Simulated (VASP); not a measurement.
Set up this calculation in VASP 6.6.1, as the native input.

```
Task                   : relaxation of cell and atoms
Functional             : PBEsol
Dispersion             : D3(BJ)
Potentials or basis    : VASP PAW PBE potentials, release 64 (B, N)
Cutoff                 : 600 eV
k mesh                 : 12 × 12 × 4
Occupations            : gaussian, width 0.01 eV
Spin                   : no spin polarisation
Target pressure        : 1 GPa
Dipole correction      : no
Further INCAR settings : ALGO = Normal; EDIFF = 1e-07; IBRION = 2; EDIFFG = -0.002; NSW = 80; ISIF = 3
```

The structure of BN lies in POSCAR:

```
BN
1.0
    2.5005132844      0.0000000000      0.0000000000
   -1.2502566422      2.1655080268      0.0000000000
    0.0000000000      0.0000000000      6.4141554846
B N
2 2
Direct
    0.3333333333      0.6666666667      0.0000000000
    0.6666666667      0.3333333333      0.5000000000
    0.6666666667      0.3333333333      0.0000000000
    0.3333333333      0.6666666667      0.5000000000
```

The input as run:

INCAR

```
ALGO = Normal ; EDIFF = 1E-7
EDIFFG = -0.002 ; ENCUT = 600
GGA = PS ; GGA_COMPAT = F
IBRION = 2 ; ISIF = 3
ISMEAR = 0 ; IVDW = 12
LASPH = T ; LCHARG = F
LREAL = F ; LWAVE = F
NELM = 120 ; NELMIN = 4
NSW = 80 ; PREC = Accurate
PSTRESS = 10.0 ; SIGMA = 0.01
```

KPOINTS

```
k-points
0
Gamma
  12 12 4
```

Potentials or basis: VASP PAW PBE potentials, release 64 (B, N).

Run with:

```sh
$ cat potpaw_PBE.64/B/POTCAR potpaw_PBE.64/N/POTCAR > POTCAR
$ mpirun -np 1 vasp_std > vasp.out
```

Results of the run:

* Relaxed volume: 8.39 Å³/atom
* Relaxed cell: a = 2.499 Å, b = 2.499 Å, c = 6.203 Å, α = 90.00°, β = 90.00°, γ = 120.00°
* Space group after relaxing (to 0.1 Å): P6_3/mmc (No. 194)
* Energy change on relaxing (the run minimises the enthalpy): +0.6 meV/atom
* Ionic steps: 11
* Pressure after relaxing: 1.0 GPa
* Band gap on the k mesh: 4.02 eV (least direct gap 4.37 eV)
* Dispersion energy per atom: -0.108 eV

Caveat: the cell is relaxed towards a set pressure, so the run minimises the enthalpy, not the energy; the PAW data sets were made with another functional, which shifts forces and pressure a little.

Run time: 2.7 min on 1 thread of Intel Xeon 8481C (shared host), peak memory 0.18 GiB.
